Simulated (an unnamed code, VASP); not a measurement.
## SiC: VASP beside the unnamed code

Contents of INCAR:

```
ALGO = Normal
EDIFF = 1E-6
ENCUT = 600
GGA = CA
GGA_COMPAT = False
ISIF = 2
ISMEAR = 0
LASPH = True
LCHARG = True
LELF = True
LREAL = False
LVHAR = True
LWAVE = False
NBANDS = 11
NELM = 120
PREC = Accurate
SIGMA = 0.01
```

The input KPOINTS:

```
k-points
0
Gamma
  10 10 10
```

File POSCAR:

```
SiC
1.0
   -0.0140111260      2.1721676711      2.1861787971
    2.1721676711     -0.0140111260      2.1861787971
    2.1581565452      2.1581565452      0.0000000000
Si C
1 1
Direct
   -0.0006011847     -0.0006011847      0.0006011847
    0.2506011847      0.2506011847      0.2493988153
```

Input for the unnamed code:

```yaml
crystal:
  lattice:
    - [-0.014011126, 2.1721676711, 2.1861787971]
    - [2.1721676711, -0.014011126, 2.1861787971]
    - [2.1581565452, 2.1581565452, 0.0]
  atoms:
    - { symbol: Si, position: [-0.0006011847, -0.0006011847, 0.0006011847] }
    - { symbol: C, position: [0.2506011847, 0.2506011847, 0.2493988153] }
basis:
  ecutwfc: 420
kpoints:
  mp_grid: { grid: [10, 10, 10] }
  band_path:
    path:
      - [0.0, 0.0, 0.0]
      - [0.0, 0.0, 0.0]
      - [0.0, 0.0, 0.0]
      - [0.0, 0.0, 0.0]
      - [0.0, 0.0, 0.0]
      - [0.0, 0.0, 0.0]
      - [0.0, 0.0, 0.0]
      - [0.0, 0.0, 0.0]
      - [0.0, 0.0, 0.0]
      - [0.0, 0.0, 0.0]
      - [0.0, 0.0, 0.0]
      - [0.0, 0.0, 0.0]
      - [0.0, 0.0, 0.0]
      - [0.0, 0.0, 0.0]
      - [0.0, 0.0, 0.0]
      - [0.0, 0.0, 0.0]
      - [0.0, 0.0, 0.0]
      - [0.0, 0.0, 0.0]
      - [0.0, 0.0, 0.0]
      - [0.0, 0.0, 0.0]
      - [0.0, 0.0, 0.0]
      - [0.0, 0.0, 0.0]
      - [0.0, 0.0, 0.0]
      - [0.0, 0.0, 0.0]
      - [0.0, 0.0, 0.0]
      - [0.0, 0.0, 0.0]
      - [0.3, 0.3, 0.0]
      - [0.3166666667, 0.3166666667, 0.0]
      - [0.3333333333, 0.3333333333, 0.0]
      - [0.35, 0.35, 0.0]
      - [0.3666666667, 0.3666666667, 0.0]
      - [0.3833333333, 0.3833333333, 0.0]
      - [0.4, 0.4, 0.0]
      - [0.4166666667, 0.4166666667, 0.0]
      - [0.4333333333, 0.4333333333, 0.0]
      - [0.45, 0.45, 0.0]
      - [0.4666666667, 0.4666666667, 0.0]
      - [0.4833333333, 0.4833333333, 0.0]
      - [0.5, 0.5, 0.0]
      - [0.0, 0.3, 0.3]
      - [0.0, 0.3166666667, 0.3166666667]
      - [0.0, 0.3333333333, 0.3333333333]
      - [0.0, 0.35, 0.35]
      - [0.0, 0.3666666667, 0.3666666667]
      - [0.0, 0.3833333333, 0.3833333333]
      - [0.0, 0.4, 0.4]
      - [0.0, 0.4166666667, 0.4166666667]
      - [0.0, 0.4333333333, 0.4333333333]
      - [0.0, 0.45, 0.45]
      - [0.0, 0.4666666667, 0.4666666667]
      - [0.0, 0.4833333333, 0.4833333333]
      - [0.0, 0.5, 0.5]
      - [0.5, 0.5, 0.5]
      - [0.5, 0.5, 0.5]
      - [0.5, 0.5, 0.5]
      - [0.5, 0.5, 0.5]
      - [0.5, 0.5, 0.5]
      - [0.5, 0.5, 0.5]
      - [0.5, 0.5, 0.5]
      - [0.5, 0.5, 0.5]
      - [0.5, 0.5, 0.5]
      - [0.5, 0.5, 0.5]
      - [0.5, 0.5, 0.5]
      - [0.5, 0.5, 0.5]
      - [0.5, 0.5, 0.5]
      - [0.0, 0.0, 0.5]
      - [0.0, 0.0, 0.5]
      - [0.0, 0.0, 0.5]
      - [0.0, 0.0, 0.5]
      - [0.0, 0.0, 0.5]
      - [0.0, 0.0, 0.5]
      - [0.0, 0.0, 0.5]
      - [0.0, 0.0, 0.5]
      - [0.0, 0.0, 0.5]
      - [0.0, 0.0, 0.5]
      - [0.0, 0.0, 0.5]
      - [0.0, 0.0, 0.5]
      - [0.0, 0.0, 0.5]
    npoints: 1
hamiltonian:
  xc: lda
  pseudopotentials: { kind: paw, paw: { folder: soft_1 } }
scf:
  occupations: { method: fixed }
  n_extra_bands: 5
output:
  eigenvalues: true
```

Alike in both runs: task single point; functional LDA; k mesh 10 × 10 × 10; no spin polarisation.

|  | VASP | unnamed code |
| --- | --- | --- |
| version | VASP 6.6.1 | unnamed code |
| potentials or method | VASP PAW LDA potentials, release 64 (Si, C), cutoff 600 eV | scalar-relativistic, plane waves, PAW |
| occupations | gaussian, width 0.01 eV | fixed |
| valence electrons in the cell | 8 | 8 |

VASP gave:

- gap on the k mesh at the Fermi level (eV): 1.20
- least direct gap on the mesh (eV): 4.37

What did the unnamed code give for the same quantities?

gap on the k mesh at the Fermi level (eV): 1.22; least direct gap on the mesh (eV): 4.39.

LDA's correlation is that of Perdew and Zunger in VASP and of Perdew and Wang (1992) in the unnamed code.

Run times:

|  | VASP | unnamed code |
| --- | --- | --- |
| wall time | not given | 1.4 s |
| run on | 1 core | 4 threads |
| processor | Intel Xeon 6975P-C (Granite Rapids) | Arm Neoverse V2 |
| launch command | `mpirun -np 1 vasp_std > vasp.out` | `dft run input.yaml --threads 4 --pin off --max-ram 10240MiB --backend cpu --events-out ev --progress --plain --runs-dir out` |

Each run was timed once on a shared host, so it is rough. A time includes anything else that the run computed. The unnamed code was a development build.
